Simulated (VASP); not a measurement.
# HfB2 (P6/mmm) in VASP: settings compared, part 2 of 2

VASP 6.6.1.

### Step 4. Relaxation of shape and atoms at fixed volume, PBE+D4

This run uses another cell than the first one, of 9.72 Å³/atom, 1.004 times its volume.

INCAR

```
PREC = Accurate
ENCUT = 600
EDIFF = 1E-6
ISMEAR = 0
SIGMA = 0.05
LREAL = F
LASPH = T
NELM = 80
ALGO = Normal
ISIF = 4
LWAVE = F
LCHARG = F
GGA = PE
IVDW = 13
IBRION = 2
NSW = 60
EDIFFG = -0.01
```

KPOINTS

```
Automatic mesh
0
Gamma
  8 8 8
```

POSCAR

```
HfB2
1.0
    3.1325223211      0.0000000000      0.0000000000
   -1.5662611605      2.7128439080      0.0000000000
    0.0000000000      0.0000000000      3.4318991440
Hf B
1 2
Direct
    0.0000000000      0.0000000000      0.0000000000
    0.3333333333      0.6666666667      0.5000000000
    0.6666666667      0.3333333333      0.5000000000
```

Potentials or basis: VASP PAW PBE potentials, release 64 (Hf_pv, B).

Command:

```
$ cat potpaw_PBE.64/Hf_pv/POTCAR potpaw_PBE.64/B/POTCAR > POTCAR
$ mpirun -np 1 vasp_std > vasp.out
```

OUTCAR:

```text
PREC = Accurate
   ENCUT = 600
   EDIFF = 1E-6
   ISMEAR = 0
   LREAL = F
   LASPH = T
   NELM = 80
   ISIF = 4
   GGA = PE
   IVDW = 13
   IBRION = 2
   NSW = 60
   EDIFFG = -0.01

 ion  position               nearest neighbor table
   1  0.000  0.000  0.000-   2 2.49   3 2.49   2 2.49   3 2.49   2 2.49   2 2.49   3 2.49   3 2.49
                             3 2.49   3 2.49   2 2.49   2 2.49
   2  0.333  0.667  0.500-   3 1.81   3 1.81   3 1.81   1 2.49   1 2.49   1 2.49   1 2.49   1 2.49
                             1 2.49
   3  0.667  0.333  0.500-   2 1.81   2 1.81   2 1.81   1 2.49   1 2.49   1 2.49   1 2.49   1 2.49
                             1 2.49

  LATTYP: Found a hexagonal cell.
 ALAT       =     3.1325223211
 C/A-ratio  =     1.0955705314

  Lattice vectors:

 A1 = (   3.1325223211,   0.0000000000,   0.0000000000)
 A2 = (  -1.5662611605,   2.7128439080,   0.0000000000)
 A3 = (   0.0000000000,   0.0000000000,   3.4318991440)

Analysis of symmetry for initial positions (statically):
=====================================================================
 Subroutine PRICEL returns:
 Original cell was already a primitive cell.

 Routine SETGRP: Setting up the symmetry group for a
 hexagonal supercell.

 Subroutine GETGRP returns: Found 24 space group operations
 (whereof 24 operations were pure point group operations)
 out of a pool of 24 trial point group operations.

The static configuration has the point symmetry D_6h.

Analysis of symmetry for dynamics (positions and initial velocities):
=====================================================================
 Subroutine PRICEL returns:
 Original cell was already a primitive cell.

 Routine SETGRP: Setting up the symmetry group for a
 hexagonal supercell.

 Subroutine GETGRP returns: Found 24 space group operations
 (whereof 24 operations were pure point group operations)
 out of a pool of 24 trial point group operations.

The dynamic configuration has the point symmetry D_6h.

 Subroutine INISYM returns: Found 24 space group operations
 (whereof 24 operations are pure point group operations),
[... 188 lines left out ...]

 number of electron      16.0000001 magnetization

 Free energy of the ion-electron system (eV)
  ---------------------------------------------------
  ext. energy  EPLUGINS =         0.00000000
  ---------------------------------------------------
  free energy    TOTEN  =       -26.38535593 eV

  energy without entropy =      -26.38470776  energy(sigma->0) =      -26.38503184

 E-fermi :   7.8112     XC(G=0): -12.6857

 val. band max:        7.6871822499   @ k =   0.1250   0.0000   0.3750
 cond. band min:       7.8185887786   @ k =   0.1250   0.1250   0.2500
 fundamental gap:      0.1314065288
 Fermi energy:         7.8111695659

 k-point     1 :       0.0000    0.0000    0.0000
  band No.  band energies     occupation
      1     -22.7375      2.00000
      2     -22.2217      2.00000
      3     -22.2217      2.00000
      4      -6.0392      2.00000
      5       4.8109      2.00000
      6       4.8221      2.00000
      7       4.8221      2.00000
      8       5.1124      2.00000
      9      11.9378      0.00000
     10      11.9378      0.00000
     11      12.6593      0.00000
     12      12.6605      0.00000
[... 331 lines left out ...]
 k-point    24 :       0.3750   -0.0000    0.2500
  band No.  band energies     occupation
      1     -22.8845      2.00000
      2     -22.7555      2.00000
      3     -22.3638      2.00000
      4      -3.0027      2.00000
      5       0.1147      2.00000
      6       3.6491      2.00000
      7       3.8654      2.00000
      8       5.1103      2.00000
      9       9.4956      0.00000
     10      11.7221      0.00000
     11      13.1376      0.00000
     12      13.9248      0.00000

 [... further k-points ...]

------------------------ aborting loop because EDIFF is reached ----------------------------------------

  DFT-D4 for vdW energy calculation

  Edisp (eV):   -0.94745

  FORCE on cell =-STRESS in cart. coord.  units (eV):
  Direction    XX          YY          ZZ          XY          YZ          ZX
  --------------------------------------------------------------------------------------
  -------------------------------------------------------------------------------------
  Total      -0.03644    -0.03644    -0.06356    -0.00000    -0.00000     0.00000
  in kB      -2.00162    -2.00162    -3.49149    -0.00000    -0.00000     0.00000
  external pressure =       -2.50 kB  Pullay stress =        0.00 kB

 VOLUME and BASIS-vectors are now :
 -----------------------------------------------------------------------------
  energy-cutoff  :      600.00
  volume of cell :       29.16
      direct lattice vectors                 reciprocal lattice vectors
     3.128952591 -0.000000000  0.000000000     0.319595766  0.184518702 -0.000000000
    -1.564476295  2.709752431  0.000000000     0.000000000  0.369037403 -0.000000000
     0.000000000  0.000000000  3.439734317    -0.000000000 -0.000000000  0.290720128

 POSITION                                       TOTAL-FORCE (eV/Angst)
 -----------------------------------------------------------------------------------
      0.00000     -0.00000      0.00000         0.000000     -0.000000     -0.000000
     -0.00000      1.80650      1.71987         0.000000      0.000000     -0.000000
      1.56448      0.90325      1.71987        -0.000000     -0.000000      0.000000
 -----------------------------------------------------------------------------------
    total drift:                               -0.000000      0.000000      0.000000

  FREE ENERGIE OF THE ION-ELECTRON SYSTEM (eV)
  ---------------------------------------------------
  free  energy   TOTEN  =       -27.3328061332 eV

  energy  without entropy=      -27.3321579585  energy(sigma->0) =      -27.33248205

 reached required accuracy - stopping structural energy minimisation
```

OSZICAR:

```text
N       E                     dE             d eps       ncg     rms          rms(c)
DAV:   1     0.346535080845E+02    0.34654E+02   -0.91760E+03  1200   0.142E+03
DAV:   2    -0.268045410888E+02   -0.61458E+02   -0.57926E+02  1468   0.260E+02
DAV:   3    -0.287299459691E+02   -0.19254E+01   -0.19030E+01  1564   0.354E+01
DAV:   4    -0.287460971879E+02   -0.16151E-01   -0.16132E-01  1460   0.340E+00
[... 11 lines left out ...]
DAV:   1    -0.263856397650E+02   -0.12418E-02   -0.25497E-02  1288   0.140E+00    0.195E-01
DAV:   2    -0.263854442595E+02    0.19551E-03   -0.33230E-04  1476   0.164E-01    0.822E-02
DAV:   3    -0.263853608503E+02    0.83409E-04   -0.83049E-05  1476   0.746E-02    0.244E-02
DAV:   4    -0.263853559795E+02    0.48708E-05   -0.10406E-05  1580   0.270E-02    0.153E-02
DAV:   5    -0.263853559299E+02    0.49558E-07   -0.44141E-07   784   0.559E-03
   2 F= -.27332806E+02 E0= -.27332482E+02  d E =-.214377E-03
```

It took 15 s on 1 thread of Intel Xeon 6975P-C (Granite Rapids), shared host; peak memory 0.17 GiB.

Results:

| Quantity | Value |
| --- | --- |
| Free energy | -27.3328 eV |
| Energy gained by relaxing | 0.1 meV/atom |
| Ionic steps | 2 |
| Pressure after relaxing | -0.2 GPa |
| Band gap on the k mesh | zero (band 8 reaches 8.34 eV, above the bottom of band 9 at 7.82 eV) |
| Dispersion energy per atom | -0.316 eV |

Stress tensor (GPa, compression positive):
```
-0.20  0.00  0.00
 0.00 -0.20  0.00
 0.00  0.00 -0.35
```

The path:
| step | energy change (eV) | largest force (eV/Å) | pressure (GPa) | volume (Å³) |
| --- | --- | --- | --- | --- |
| 1 | 0.0000 | 0.0000 | -0.31 | 29.16 |
| 2 | -0.0002 | 0.0000 | -0.25 | 29.16 |

Final structure:
```yaml
crystal:
  lattice:
    - [3.12895, 0.00000, 0.00000]
    - [-1.56448, 2.70975, 0.00000]
    - [0.00000, 0.00000, 3.43973]
  atoms:
    - { symbol: Hf, position: [0.00000, 0.00000, 0.00000] }
    - { symbol: B, position: [0.33333, 0.66667, 0.50000] }
    - { symbol: B, position: [0.66667, 0.33333, 0.50000] }
```

Caveat: spin-orbit coupling is left out, which moves the levels of the heavy elements; pairwise dispersion overbinds metals, which lowers pressure and volume.

### Step 5. Overview

```csv
task,level,cell,cutoff (eV),gap on the mesh (eV),pressure (GPa)
single point,r2SCAN,"a = 3.120, b = 3.120, c = 3.445 Å, angles 90.0, 90.0, 120.0°, 3 atoms",520,none,4.8
relaxation of shape and atoms at fixed volume,RPBE,"relaxed from a = 3.124, b = 3.124, c = 3.450 Å, angles 90.0, 90.0, 120.0°, 3 atoms",600,none,10.1
relaxation of shape and atoms at fixed volume,PBE+D4,"relaxed from a = 3.133, b = 3.133, c = 3.432 Å, angles 90.0, 90.0, 120.0°, 3 atoms",600,none,-0.2
```

Alike in all rows: potentials or basis VASP PAW PBE potentials, release 64 (Hf_pv, B); no spin polarisation; k mesh 8 × 8 × 8; smearing gaussian 0.05 eV.

Caveats: spin-orbit coupling is left out, which moves the levels of the heavy elements; the PAW data sets were made with another functional, which shifts forces and pressure a little (some runs); pairwise dispersion overbinds metals, which lowers pressure and volume (some runs).

Absolute energies hang on the potentials; compare differences alone.
